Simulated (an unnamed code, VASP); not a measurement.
Two plane-wave programs on Nb8H

File INCAR:

```
SYSTEM = Nb8H
PREC = Accurate
ENCUT = 600
EDIFF = 1E-6
ISMEAR = 0
SIGMA = 0.1
LREAL = .False.
LASPH = .True.
NELM = 80
ALGO = Normal
ISIF = 3
LWAVE = .False.
LCHARG = .False.
GGA = PE
IBRION = 2
NSW = 90
EDIFFG = -0.025
```

KPOINTS

```
Automatic mesh
0
Gamma
  6 6 6
  0 0 0
```

The input POSCAR:

```
Nb8H
1.0
    0.0000000000      3.9216517340      3.9216517340
    4.9202623598      0.0000000000      3.9216517340
    4.9202623598      3.9216517340      0.0000000000
Nb H
8 1
Direct
   -0.0123290624      0.0069155660      0.0069155660
   -0.0134013575      0.0079878612      0.5188148539
   -0.0134013575      0.5188148539      0.0079878612
   -0.0107775943      0.5097162400      0.5097162400
    0.4984979304      0.0069155660      0.0069155660
    0.4893993165      0.0095393292      0.5116620379
    0.4893993165      0.5116620379      0.0095393292
    0.4913451144      0.5097162400      0.5097162400
    0.1148415382      0.1351584618      0.1351584618
```

Input for the unnamed code:

```yaml
crystal:
  lattice:
    - [0.0, 3.921651734, 3.921651734]
    - [4.9202623598, 0.0, 3.921651734]
    - [4.9202623598, 3.921651734, 0.0]
  atoms:
    - { symbol: Nb, position: [-0.0123290624, 0.006915566, 0.006915566] }
    - { symbol: Nb, position: [-0.0134013575, 0.0079878612, 0.5188148539] }
    - { symbol: Nb, position: [-0.0134013575, 0.5188148539, 0.0079878612] }
    - { symbol: Nb, position: [-0.0107775943, 0.50971624, 0.50971624] }
    - { symbol: Nb, position: [0.4984979304, 0.006915566, 0.006915566] }
    - { symbol: Nb, position: [0.4893993165, 0.0095393292, 0.5116620379] }
    - { symbol: Nb, position: [0.4893993165, 0.5116620379, 0.0095393292] }
    - { symbol: Nb, position: [0.4913451144, 0.50971624, 0.50971624] }
    - { symbol: H, position: [0.1148415382, 0.1351584618, 0.1351584618] }
basis:
  ecutwfc: 420
kpoints:
  mp_grid: { grid: [6, 6, 6] }
hamiltonian:
  xc: pbe
scf:
  occupations: { method: gaussian, width: 0.1 }
output:
  forces: true
  stress: true
  eigenvalues: true
  write_density: true
  write_potential: true
  elf: true
  volumetric_format: npy
relax:
  adjacent_minimum: "off"
  f_tol: 0.025
  max_steps: 70
  cell: { stress_tol: 0.12 }
```

Alike in both runs: task relaxation of cell and atoms; functional PBE; k mesh 6 × 6 × 6; occupations gaussian, width 0.1 eV; no spin polarisation.

|  | VASP | unnamed code |
| --- | --- | --- |
| version | VASP 6.6.1 | unnamed code |
| potentials or method | VASP PAW PBE potentials, release 64 (Nb_sv, H) | scalar-relativistic, plane waves, PAW |
| plane-wave cutoff (eV) | 600 | 420 |
| valence electrons in the cell | 105 | 105 |

```csv
,VASP,unnamed code,unnamed code less VASP
"gap on the k mesh at the Fermi level, each at its own relaxed structure (eV)",none,none,-
relaxed volume (Å³/atom),16.81,16.86,+0.051
relaxed length of the cell vector where the two differ most in proportion (Å),5.538,5.544,+0.0057
```

A gap of «none» marks a metal or a gap that the smearing closes.

Cost of the runs:

|  | unnamed code | VASP |
| --- | --- | --- |
| wall time | 52 s | not given |
| run on | 2 threads | 1 core |
| processor | Arm Neoverse V2 | Intel Xeon 8259CL |
| launch command | `dft run input.yaml --threads 2 --pin off --max-ram 5120MiB --backend cpu --events-out ev --progress --plain --runs-dir out` | `mpirun -np 1 vasp_std > vasp.out` |

Each time is that of a single run on a shared host, so it is rough. The unnamed code's time covers its whole relaxation, of 4 steps. The unnamed code was a development build.
